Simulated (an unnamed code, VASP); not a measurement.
**One calculation of Te5Mo, two programs**

```
Te Mo
1.0
     7.60139    0.00000    0.00000
     0.00000    7.60139    0.00000
     0.00000    0.00000    3.53467
Te Mo
5 1
Direct
  0.28803 0.00000 0.50000
  0.71197 0.00000 0.50000
  0.00000 0.28803 0.50000
  0.00000 0.71197 0.50000
  0.50000 0.50000 0.50000
  0.00000 0.00000 0.00000
```

Alike in both runs: task relaxation of cell and atoms; functional PBE; k mesh 2 × 2 × 6; occupations gaussian, width 0.1 eV; no spin polarisation.

|  | VASP | unnamed code |
| --- | --- | --- |
| version | VASP 6.6.1 | unnamed code |
| potentials or method | VASP PAW PBE potentials, release 64 (Te, Mo_sv) | scalar-relativistic, plane waves, PAW |
| plane-wave cutoff (eV) | 600 | 420 |
| valence electrons in the cell | 44 | 94 |

```tsv
	VASP	unnamed code	unnamed code less VASP
gap on the k mesh at the Fermi level, each at its own relaxed structure (eV)	none	none	-
relaxed volume (Å³/atom)	32.81	32.78	-0.023
relaxed length of the cell vector where the two differ most in proportion (Å)	3.460	3.437	-0.0225
```

A gap of «none» marks a metal or a gap that the smearing closes. VASP's potentials hold 44 valence electrons a cell and the unnamed code's 94, so a difference there can come from the potentials and not from the codes.

The k mesh is coarse, so the values compare programs but aren't converged. Neither program's run includes spin-orbit coupling.

Time and hardware:

- unnamed code: 46 s of wall time on 1 thread of an Arm Neoverse V1, started by `dft run input.yaml --threads 1 --pin off --max-ram 2560MiB --backend cpu --events-out ev --progress --plain --runs-dir out`.

Each time is that of a single run on a shared host, so it is rough. The unnamed code's time covers its whole relaxation, of 5 steps. The unnamed code was a development build.
